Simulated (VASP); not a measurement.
A run of VASP 6.6.1 is set up as follows.

INCAR

```
SYSTEM = MnF2
PREC = Accurate
ENCUT = 700
EDIFF = 1E-6
ISMEAR = 0
SIGMA = 0.05
LREAL = .False.
LASPH = .True.
NELM = 200
ALGO = Normal
ISIF = 2
LWAVE = .False.
LCHARG = .False.
ISPIN = 2
MAGMOM = 4.73 0 0
LORBIT = 11
LMAXMIX = 4
LDAU = .True.
LDAUTYPE = 2
LDAUL = 2 -1
LDAUU = 3.9 0
LDAUJ = 0 0
LDAUPRINT = 1
GGA = PE
NBANDS = 26
GGA_COMPAT = .False.
```

Contents of KPOINTS:

```
Automatic mesh
0
Gamma
  8 8 6
  0 0 0
```

File POSCAR:

```
MnF2
1.0
    3.3743128661      0.0000000000      0.0000000000
   -1.6871564330      2.9222406624      0.0000000000
    0.0000000000      0.0000000000      4.9576215098
Mn F
1 2
Direct
    0.0000000000      0.0000000000      0.0000000000
    0.3333333333      0.6666666667      0.1942625801
    0.6666666667      0.3333333333      0.8057374199
```

Potentials or basis: VASP PAW PBE potentials, release 64 (Mn_sv, F).

Launch:

```console
$ cat potpaw_PBE.64/Mn_sv/POTCAR potpaw_PBE.64/F/POTCAR > POTCAR
$ mpirun -np 1 vasp_std > vasp.out
```

(1) Estimate the site moments.

(2) What does it give for the net moment?

## Answers

(1) Mn +4.57; F +0.06 μB.

(2) 5.00 μB per cell.

Caveat: a cell with one magnetic atom can't hold antiferromagnetic order, which such compounds often take.

Cost: the PBE+U single point behind this (3 atoms in its input) took 4.1 min of wall time on one MPI rank of Intel Xeon Platinum 8259CL (Skylake/Cascade Lake). The host was shared, so the time is rough.
